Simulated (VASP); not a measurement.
Cd2S: relaxation of cell and atoms with PBE

Crystal: Cd2S.

```
Cd S
1.0
     0.00000    3.21670    3.21670
     3.21670    0.00000    3.21670
     3.21670    3.21670    0.00000
Cd S
2 1
Direct
  0.25000 0.25000 0.25000
  0.75000 0.75000 0.75000
  0.00000 0.00000 0.00000
```

The cell was generated, and may not be a known phase.

```json
{"Program": "VASP 6.6.1", "Task": "relaxation of cell and atoms", "Functional": "PBE", "Potentials or basis": "VASP PAW PBE potentials, release 64 (Cd, S)", "Cutoff": "500 eV", "k mesh": "5 × 5 × 5", "Occupations": "gaussian, width 0.2 eV", "Spin": "no spin polarisation", "Dipole correction": "no", "Further INCAR settings": "ALGO = Normal; EDIFF = 1e-07; IBRION = 2; EDIFFG = -0.08; NSW = 36; ISIF = 3"}
```

```json
{
 "Relaxed volume": "25.45 Å³/atom",
 "Relaxed cell": "a = 4.762 Å, b = 4.762 Å, c = 4.762 Å, α = 60.00°, β = 60.00°, γ = 60.00°",
 "Space group after relaxing (to 0.1 Å)": "Fm-3m (No. 225)",
 "Energy gained by relaxing": "56.9 meV/atom",
 "Ionic steps": "2",
 "Pressure after relaxing": "-0.5 GPa",
 "Band gap on the k mesh": "zero (bands 15 and 16 overlap by 0.57 eV)"
}
```

The path:
```
step  energy change (eV)  largest force (eV/Å)  pressure (GPa)  volume (Å³)
   1              0.0000                0.0000            6.99        66.57
   2             -0.1707                0.0000           -0.49        76.34
```

Final structure:
```
Cd S
1.0
     0.00000    3.36693    3.36693
     3.36693    0.00000    3.36693
     3.36693    3.36693    0.00000
Cd S
2 1
Direct
  0.25000 0.25000 0.25000
  0.75000 0.75000 0.75000
  0.00000 0.00000 0.00000
```

Levels at points of the mesh, in eV from the Fermi level:
| k point | band 12 | band 13 | band 14 | band 15 | band 16 | band 17 | band 18 | band 19 |
| --- | --- | --- | --- | --- | --- | --- | --- | --- |
| (0.00, 0.00, 0.00) | -4.10 | -2.93 | -2.93 | -2.93 | 1.69 | 1.69 | 1.69 | 2.43 |

Run time: 27 s on 1 thread of Intel Xeon 8481C, on a shared host, peak memory 0.21 GiB.

Caveat: semilocal functionals underestimate gaps, and a narrow one can read as zero.
